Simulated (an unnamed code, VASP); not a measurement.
# Two plane-wave programs on CaCdC6N6

Contents of INCAR:

```
PREC = Accurate ; ENCUT = 600
EDIFF = 1E-7 ; ISMEAR = 0
SIGMA = 0.1 ; LREAL = F
LASPH = T ; NELM = 200
ALGO = Normal ; ISIF = 3
LWAVE = F ; LCHARG = F
ISPIN = 2 ; MAGMOM = 0 0 1 1 1 1 1 1 1 1 1 1 1 1
LORBIT = 11 ; GGA = PE
IBRION = 2 ; NSW = 90
EDIFFG = -0.04 ; GGA_COMPAT = F
NELMIN = 4 ; KPAR = 4
```

File KPOINTS:

```
regular mesh
0
Gamma
  4 4 4
```

POSCAR

```
CaCdC6N6
1.0
    0.0000000000      5.3810000000      5.3810000000
    5.3810000000      0.0000000000      5.3810000000
    5.3810000000      5.3810000000      0.0000000000
Ca Cd C N
1 1 6 6
Direct
    0.5000000000      0.5000000000      0.5000000000
    0.0000000000      0.0000000000      0.0000000000
    0.8140680200      0.1859319800      0.1859319800
    0.1859319800      0.8140680200      0.1859319800
    0.1859319800      0.1859319800      0.8140680200
    0.1859319800      0.8140680200      0.8140680200
    0.8140680200      0.1859319800      0.8140680200
    0.8140680200      0.8140680200      0.1859319800
    0.7053521700      0.2946478300      0.2946478300
    0.2946478300      0.7053521700      0.2946478300
    0.2946478300      0.2946478300      0.7053521700
    0.2946478300      0.7053521700      0.7053521700
    0.7053521700      0.2946478300      0.7053521700
    0.7053521700      0.7053521700      0.2946478300
```

Input for the unnamed code:

```yaml
crystal:
  lattice:
    - [0.0, 5.381, 5.381]
    - [5.381, 0.0, 5.381]
    - [5.381, 5.381, 0.0]
  atoms:
    - { symbol: Ca, position: [0.5, 0.5, 0.5] }
    - { symbol: Cd, position: [0.0, 0.0, 0.0] }
    - { symbol: C, position: [0.81406802, 0.18593198, 0.18593198], spin: 1.0 }
    - { symbol: C, position: [0.18593198, 0.81406802, 0.18593198], spin: 1.0 }
    - { symbol: C, position: [0.18593198, 0.18593198, 0.81406802], spin: 1.0 }
    - { symbol: C, position: [0.18593198, 0.81406802, 0.81406802], spin: 1.0 }
    - { symbol: C, position: [0.81406802, 0.18593198, 0.81406802], spin: 1.0 }
    - { symbol: C, position: [0.81406802, 0.81406802, 0.18593198], spin: 1.0 }
    - { symbol: "N", position: [0.70535217, 0.29464783, 0.29464783], spin: 1.0 }
    - { symbol: "N", position: [0.29464783, 0.70535217, 0.29464783], spin: 1.0 }
    - { symbol: "N", position: [0.29464783, 0.29464783, 0.70535217], spin: 1.0 }
    - { symbol: "N", position: [0.29464783, 0.70535217, 0.70535217], spin: 1.0 }
    - { symbol: "N", position: [0.70535217, 0.29464783, 0.70535217], spin: 1.0 }
    - { symbol: "N", position: [0.70535217, 0.70535217, 0.29464783], spin: 1.0 }
basis:
  ecutwfc: 420
kpoints:
  mp_grid: { grid: [4, 4, 4] }
hamiltonian:
  xc: pbe
scf:
  occupations: { method: gaussian, width: 0.1 }
  lower_state_search: "off"
output:
  forces: true
  stress: true
  eigenvalues: true
  populations: true
magnetization:
  spin_polarized: true
relax:
  adjacent_minimum: "off"
  f_tol: 0.04
  max_steps: 70
  cell: { stress_tol: 0.4 }
```

Alike in both runs: task relaxation of cell and atoms; functional PBE; k mesh 4 × 4 × 4; occupations gaussian, width 0.1 eV; collinear spin.

|  | VASP | unnamed code |
| --- | --- | --- |
| version | VASP 6.6.1 | unnamed code |
| potentials or method | VASP PAW PBE potentials, release 64 (Ca_sv, Cd, C, N), cutoff 600 eV | scalar-relativistic, plane waves, PAW |
| valence electrons in the cell | 76 | 84 |

```csv
,VASP,unnamed code,unnamed code less VASP
"gap on the k mesh at the Fermi level, each at its own relaxed structure (eV)",0.57,0.57,+0.006
net moment per atom (μB),0.14,0.14,0.000
size of the moment on the site where the two differ most (μB),0.19,0.08,-0.105
relaxed volume (Å³/atom),29.07,28.98,-0.097
relaxed cell length with the largest relative difference (Å),8.319,8.309,-0.0093
```

Site moments also hang on the region over which each program counts them. VASP's potentials hold 76 valence electrons a cell and the unnamed code's 84, so a difference there can come from the potentials and not from the codes.

Noted on VASP's run: the standard files for N, O and F lose accuracy on very short bonds; the volume moved by over 15 %.

Time and hardware:

|  | unnamed code | VASP |
| --- | --- | --- |
| wall time | 203 s | not given |
| run on | 1 thread | 4 cores (one MPI rank each) |
| processor | Intel Xeon Platinum 8259CL (Skylake/Cascade Lake) | Intel Xeon Platinum 8559C (Emerald Rapids) |
| launch command | `dft run input.yaml --threads 1 --pin off --max-ram 2560MiB --backend cpu --events-out ev --progress --plain --runs-dir out` | `mpirun -np 4 vasp_std > vasp.out` |

Each time is that of a single run on a shared host, so it is rough. The unnamed code's time covers its whole relaxation, of 9 steps. The unnamed code was a development build.
